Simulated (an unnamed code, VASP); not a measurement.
# One calculation of Al2GaSb3, two programs

```
CELL_PARAMETERS angstrom
-2.18131 6.53766 3.07882
2.18131 -6.53766 3.07882
2.18131 6.53766 -3.07882
ATOMIC_POSITIONS crystal
Al 0.66622 0.99975 0.66646
Al 0.33329 0.99975 0.33354
Sb 0.41529 0.24923 0.16605
Sb 0.08318 0.24923 0.83395
Sb 0.75193 0.25193 0.50000
Ga 0.00010 0.00010 0.00000
```

Alike in both runs: task single point; functional PBE; k mesh 8 × 8 × 8; occupations fermi-dirac, width 0.02 eV; no spin polarisation.

|  | VASP | unnamed code |
| --- | --- | --- |
| version | VASP 6.6.1 | unnamed code |
| potentials or method | VASP PAW PBE potentials, release 64 (Al, Sb, Ga_d) | plane waves, PAW |
| plane-wave cutoff (eV) | 500 | 420 |
| valence electrons in the cell | 34 | 64 |

```csv
,VASP,unnamed code,unnamed code less VASP
gap on the k mesh at the Fermi level (eV),0.83,0.84,+0.007
pressure (GPa),1.6,1.4,-0.16
rms of the force components (eV/Å),0.019,0.023,+0.0043
```

VASP's potentials hold 34 valence electrons a cell and the unnamed code's 64, so a difference there can come from the potentials and not from the codes.

Spin-orbit coupling is off throughout.

Time and hardware:

|  | VASP | unnamed code |
| --- | --- | --- |
| wall time | not given | 24 s |
| run on | 1 core | 4 threads |
| processor | virtual AMD Turin | Arm Neoverse V1 |
| launch command | `mpirun -np 1 vasp_std > vasp.out` | `dft run input.yaml --threads 4 --pin off --max-ram 6451MiB --backend cpu --events-out ev --progress --plain --runs-dir out` |

Each run was timed once on a shared host, so it is rough. A run may also have computed things that aren't shown. The unnamed code was a development build. These times show the scale of the cost.
